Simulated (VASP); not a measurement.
A run of VASP 6.6.1 is set up as follows.

File INCAR:

```
PREC = Accurate
ENCUT = 520
EDIFF = 1E-6
ISMEAR = -1
SIGMA = 0.05
LREAL = False
LASPH = True
NELM = 150
ALGO = Normal
ISIF = 2
LWAVE = False
LCHARG = True
ISPIN = 2
MAGMOM = 1 1 1 1 1 1 1 1 0 0 0 0
LORBIT = 11
LMAXMIX = 4
GGA = RP
LELF = True
LVHAR = True
NBANDS = 64
```

The input KPOINTS:

```
regular mesh
0
Gamma
  5 5 3
```

POSCAR

```
SiNi2
1.0
    4.9900000000      0.0000000000      0.0000000000
    0.0000000000      3.7200000000      0.0000000000
    0.0000000000      0.0000000000      7.0300000000
Ni Si
8 4
Direct
    0.3250000000      0.7500000000      0.9370000000
    0.6750000000      0.2500000000      0.0630000000
    0.1750000000      0.2500000000      0.4370000000
    0.8250000000      0.7500000000      0.5630000000
    0.4580000000      0.7500000000      0.2970000000
    0.5420000000      0.2500000000      0.7030000000
    0.0420000000      0.2500000000      0.7970000000
    0.9580000000      0.7500000000      0.2030000000
    0.7860000000      0.7500000000      0.8860000000
    0.2140000000      0.2500000000      0.1140000000
    0.7140000000      0.2500000000      0.3860000000
    0.2860000000      0.7500000000      0.6140000000
```

Potentials or basis: VASP PAW PBE potentials, release 64 (Ni, Si).

Launch:

```bash
$ cat potpaw_PBE.64/Ni/POTCAR potpaw_PBE.64/Si/POTCAR > POTCAR
$ mpirun -np 1 vasp_std > vasp.out
```

(1) Estimate the net moment.

(2) Predict the band gap on the k mesh.

(3) Estimate the largest force.

(4) Estimate the pressure.

## Answers

(1) 0.00 μB per cell.

(2) zero (filled and empty bands overlap).

(3) 0.356 eV/Å.

(4) 8.1 GPa.

Caveat: the cell stands under pressure; the moments typed at the start vanished in this run; the PAW data sets were made with another functional, which shifts forces and pressure a little.

The RPBE single point behind this (12 atoms in its input) took 9.9 min of wall time on one MPI rank of Intel Xeon 8481C. The host was shared, so the time is rough.
